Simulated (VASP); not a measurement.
Here is a VASP 6.6.1 calculation.

Contents of INCAR:

```
SYSTEM = BaO3
ALGO = Normal
EDIFF = 1E-7
EDIFFG = -0.04
ENCUT = 600
GGA = PE
GGA_COMPAT = .False.
IBRION = 2
ISIF = 3
ISMEAR = 0
LASPH = .True.
LCHARG = .False.
LREAL = .False.
LWAVE = .False.
NELM = 120
NELMIN = 4
NSW = 90
PREC = Accurate
SIGMA = 0.1
```

The input KPOINTS:

```
k-points
0
Gamma
  4 4 4
  0 0 0
```

File POSCAR:

```
BaO3
1.0
    0.0000000000      3.4542584500      3.4542584500
    3.4542584500      0.0000000000      3.4542584500
    3.4542584500      3.4542584500      0.0000000000
Ba O
1 3
Direct
    0.5000000000      0.5000000000      0.5000000000
    0.7500000000      0.7500000000      0.7500000000
    0.2500000000      0.2500000000      0.2500000000
    0.0000000000      0.0000000000      0.0000000000
```

Potentials or basis: VASP PAW PBE potentials, release 64 (Ba_sv, O).

Command:

```console
$ cat potpaw_PBE.64/Ba_sv/POTCAR potpaw_PBE.64/O/POTCAR > POTCAR
$ mpirun -np 1 vasp_std > vasp.out
```

Problem. Predict the space group after relaxing (to 0.1 Å).

Solution. Fm-3m (No. 225).

Problem. Estimate the band gap on the k mesh.

Solution. Zero (bands 14 and 15 overlap by 0.64 eV).

Problem. What does it give for the relaxed volume?

Solution. 14.90 Å³/atom.

Problem. What does it give for the relaxed cell?

Solution. a = 4.384 Å, b = 4.384 Å, c = 4.384 Å, α = 60.00°, β = 60.00°, γ = 60.00°.

Final structure:
```cif
data_structure
_symmetry_space_group_name_H-M 'P 1'
_symmetry_Int_Tables_number 1
_cell_length_a 4.3844
_cell_length_b 4.3844
_cell_length_c 4.3844
_cell_angle_alpha 60.000
_cell_angle_beta 60.000
_cell_angle_gamma 60.000
_cell_volume 59.60
loop_
_atom_site_label
_atom_site_type_symbol
_atom_site_fract_x
_atom_site_fract_y
_atom_site_fract_z
_atom_site_occupancy
Ba1 Ba 0.50000 0.50000 0.50000 1
O1 O 0.75000 0.75000 0.75000 1
O2 O 0.25000 0.25000 0.25000 1
O3 O 0.00000 0.00000 0.00000 1
```

Caveat: the k points lie up to 0.44 Å⁻¹ apart in the final cell, too coarse for converged energies and pressures of a metal; the volume moved by over 15 % at a fixed basis, so the end points are rough; spin-orbit coupling is left out, which moves the levels of the heavy elements.

Run time: the PBE cell relaxation behind this (4 atoms in its input) took 3.2 min of wall time on one MPI rank of Intel Xeon (Emerald Rapids). The host was shared with other jobs.
